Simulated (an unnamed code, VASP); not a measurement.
# Two plane-wave programs on Zr

POSCAR

```
Zr
1.0
    3.1883189697      0.0000000000      0.0000000000
   -1.5941594848      2.7611652231      0.0000000000
    0.0000000000      0.0000000000      5.0774374186
Zr
2
Direct
    0.6666666667      0.3333333333      0.7500000000
    0.3333333333      0.6666666667      0.2500000000
```

The input INCAR.step1:

```
PREC     = Accurate       # precision mode
ENCUT    = 520            # plane-wave cutoff, eV
EDIFF    = 1E-5           # SCF threshold, eV
ISMEAR   = -1             # smearing method
SIGMA    = 0.05           # smearing width, eV
LREAL    = False          # projectors in reciprocal space
LASPH    = True           # aspherical terms in the spheres
NELM     = 80             # most SCF steps
ALGO     = Normal         # electronic algorithm
ISIF     = 2              # what is computed and relaxed
LWAVE    = True           # write WAVECAR
GGA      = PE             # functional
NBANDS   = 19             # bands
```

INCAR.step2

```
PREC     = Accurate       # precision mode
ENCUT    = 520            # plane-wave cutoff, eV
EDIFF    = 1E-6           # SCF threshold, eV
ISMEAR   = -1             # smearing method
SIGMA    = 0.05           # smearing width, eV
LREAL    = False          # projectors in reciprocal space
LASPH    = True           # aspherical terms in the spheres
NELM     = 80             # most SCF steps
ALGO     = Normal         # electronic algorithm
ISIF     = 2              # what is computed and relaxed
LWAVE    = False          # write WAVECAR
LCHARG   = True           # write CHGCAR
GGA      = PE             # functional
LHFCALC  = True           # exact exchange
HFSCREEN = 0.2079         # screening, 1/A
PRECFOCK = Normal       
LELF     = True           # ELF
LVHAR    = True         
ISTART   = 1            
NBANDS   = 19             # bands
```

The input KPOINTS:

```
Automatic mesh
0
Gamma
  6 6 4
```

The input input:

```
crystal:
  lattice:
    - [3.1883189697, 0.0, 0.0]
    - [-1.5941594848, 2.7611652231, 0.0]
    - [0.0, 0.0, 5.0774374186]
  atoms:
    - { symbol: Zr, position: [0.6666666667, 0.3333333333, 0.75] }
    - { symbol: Zr, position: [0.3333333333, 0.6666666667, 0.25] }
hamiltonian:
  xc: hse06
  pseudopotentials: { kind: paw }
kpoints:
  mp_grid: { grid: [6, 6, 4] }
scf:
  occupations: { method: fermi_dirac, width: 0.05 }
output:
  forces: true
  stress: true
  eigenvalues: true
```

Alike in both runs: task single point; functional HSE06; k mesh 6 × 6 × 4; occupations fermi-dirac, width 0.05 eV; no spin polarisation.

|  | VASP | unnamed code |
| --- | --- | --- |
| version | VASP 6.6.1 | unnamed code |
| potentials or method | VASP PAW PBE potentials, release 64 (Zr_sv) | unnamed-code PAW |
| plane-wave cutoff (eV) | 520 | 420 |
| valence electrons in the cell | 24 | 24 |

The unnamed code gave:

```
gap on the k mesh at the Fermi level (eV)                     : none
pressure (GPa)                                                : 4.9
traceless stress, the component that is largest in VASP (GPa) : -0.36
```

Estimate VASP's values.

gap on the k mesh at the Fermi level (eV): none; pressure (GPa): 4.9; traceless stress, the component that is largest in VASP (GPa): -0.37.

A gap of «none» marks a metal or a gap that the smearing closes. The functional is the same, so the differences come from potentials, cutoffs and numerics.

The k mesh is coarse, so the values compare programs but aren't converged.

Run times:

|  | VASP | unnamed code |
| --- | --- | --- |
| wall time | not given | 18 s |
| run on | 1 core | 2 threads |
| processor | virtual AMD Turin | AMD EPYC 7R13 (Zen 3) |
| GPUs | none | 1 NVIDIA H100 GPU |
| launch command | `mpirun -np 1 vasp_std > vasp.out` | not recorded |

Each time is that of a single run on a shared host, so it is rough. A run may also have computed things that aren't shown. The unnamed code was a development build.
